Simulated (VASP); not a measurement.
Crystal: Ni.

```
CELL_PARAMETERS angstrom
-1.39845 1.39845 1.39845
1.39845 -1.39845 1.39845
1.39845 1.39845 -1.39845
ATOMIC_POSITIONS crystal
Ni 0.00000 0.00000 0.00000
```

```yaml
Program: VASP 6.6.1
Task: relaxation of cell and atoms
Functional: revPBE
Potentials_or_basis: VASP PAW PBE potentials, release 64 (Ni)
Cutoff: 600 eV
k_mesh: 16 × 16 × 16
Occupations: fermi-dirac, width 0.1 eV
Spin: no spin polarisation
```

At the start: pressure 3.7 GPa; volume 10.94 Å³/atom.

Q: Where does the relaxation end?

A: Over 3 steps the energy falls by 2.4 meV/atom and the volume is 11.16 Å³/atom (+2.0 %); space group Im-3m (No. 229, to 0.05 Å).

Step by step:
| step | energy change (eV) | largest force (eV/Å) | pressure (GPa) | volume (Å³) |
| --- | --- | --- | --- | --- |
| 1 | 0.0000 | 0.0000 | 3.72 | 10.94 |
| 2 | -0.0007 | 0.0000 | -2.89 | 11.35 |
| 3 | -0.0024 | 0.0000 | 0.02 | 11.16 |

Final structure:
```xyz
1
Lattice="-1.4076 1.4076 1.4076 1.4076 -1.4076 1.4076 1.4076 1.4076 -1.4076" Properties=species:S:1:pos:R:3 pbc="T T T"
Ni    0.0000    0.0000    0.0000
```

Caveat: the PAW data sets were made with another functional, which shifts forces and pressure a little; the run has no spin polarisation.

The revPBE cell relaxation behind this took 53 s on one MPI rank of Intel Xeon 8259CL. Command: `mpirun -np 1 vasp_std > vasp.out`. The host was shared with other jobs, which can slow a run.
